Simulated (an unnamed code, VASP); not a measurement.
**TaN: VASP beside the unnamed code**

INCAR

```
SYSTEM = TaN
PREC = Accurate ; ENCUT = 520
EDIFF = 1E-8 ; ISMEAR = -1
SIGMA = 0.01 ; LREAL = .False.
LASPH = .True. ; NELM = 80
ALGO = Normal ; ISIF = 2
LWAVE = .False. ; LCHARG = .False.
GGA = PS ; LEFG = .True.
NBANDS = 24
```

KPOINTS

```
Automatic mesh
0
Gamma
  11 11 6
  0 0 0
```

The input POSCAR:

```
TaN
1.0
    3.0480019786     -0.0304800198     -0.0304800198
   -1.5503974607      2.6548871541     -0.0111564616
   -0.0491800000     -0.0491800000      4.9180000000
Ta N
2 2
Direct
    0.0000000000      0.0000000000      0.0000000000
    0.0000000000      0.0000000000      0.5000000000
    0.3333333333      0.6666666667      0.2500000000
    0.6666666667      0.3333333333      0.7500000000
```

Input for the unnamed code:

```yaml
crystal:
  lattice:
    - [3.0480019786, -0.0304800198, -0.0304800198]
    - [-1.5503974607, 2.6548871541, -0.0111564616]
    - [-0.04918, -0.04918, 4.918]
  atoms:
    - { symbol: Ta, position: [0.0, 0.0, 0.0] }
    - { symbol: Ta, position: [0.0, 0.0, 0.5] }
    - { symbol: "N", position: [0.3333333333, 0.6666666667, 0.25] }
    - { symbol: "N", position: [0.6666666667, 0.3333333333, 0.75] }
kpoints:
  mp_grid: { grid: [11, 11, 6] }
scf:
  occupations: { method: fermi_dirac, width: 0.01 }
hamiltonian:
  xc: pbesol
  pseudopotentials: { kind: all_electron, datasets: crystal }
output:
  forces: true
  stress: true
  eigenvalues: true
  efg: { contact_densities: true }
```

Change from the starting cell: equal xy, yz and zx shear strains of -2 %, crystal datasets.

Alike in both runs: task electric field gradients; functional PBEsol; k mesh 11 × 11 × 6; occupations fermi-dirac, width 0.01 eV; no spin polarisation.

|  | VASP | unnamed code |
| --- | --- | --- |
| version | VASP 6.6.1 | unnamed code |
| potentials or method | VASP PAW PBE potentials, release 64 (Ta_pv, N), cutoff 520 eV | all-electron PAW with datasets made for the crystal, scalar-relativistic |

VASP gave:

| Property | Result |
| --- | --- |
| pressure (GPa) | 50.5 |
| traceless stress, the component that is largest in VASP (GPa) | 54.47 |
| rms of the force components (eV/Å) | 0.165 |
| size of Vzz on the site where it differs most (V/Å²) | 178.8 |

Task: What did the unnamed code give for the same quantities?

Result: Pressure (GPa): 48.3; traceless stress, the component that is largest in VASP (GPa): 53.64; rms of the force components (eV/Å): 0.161; size of Vzz on the site where it differs most (V/Å²): 196.0.

VASP's potentials were made for PBE, not for PBEsol. Atom by atom the forces differ by 0.004 eV/Å (rms over components). Both programs put the cell under a high pressure, so it lies far from rest at this level. The unnamed code ran all-electron here, and VASP with PAW potentials.

Neither program's run includes spin-orbit coupling.

Run times:

|  | VASP | unnamed code |
| --- | --- | --- |
| wall time | not given | 272 s |
| run on | 1 core | 1 thread |
| processor | virtual AMD Turin | AMD EPYC 7R43 (Zen 3) |
| launch command | `mpirun -np 1 vasp_std > vasp.out` | `dft run input.yaml --threads 1 --pin off --max-ram 4096MiB --backend cpu --events-out ev --progress --plain --runs-dir out` |

Each run was timed once on a shared host, so it is rough. A time includes anything else that the run computed. The unnamed code was a development build. These times show the scale of the cost.
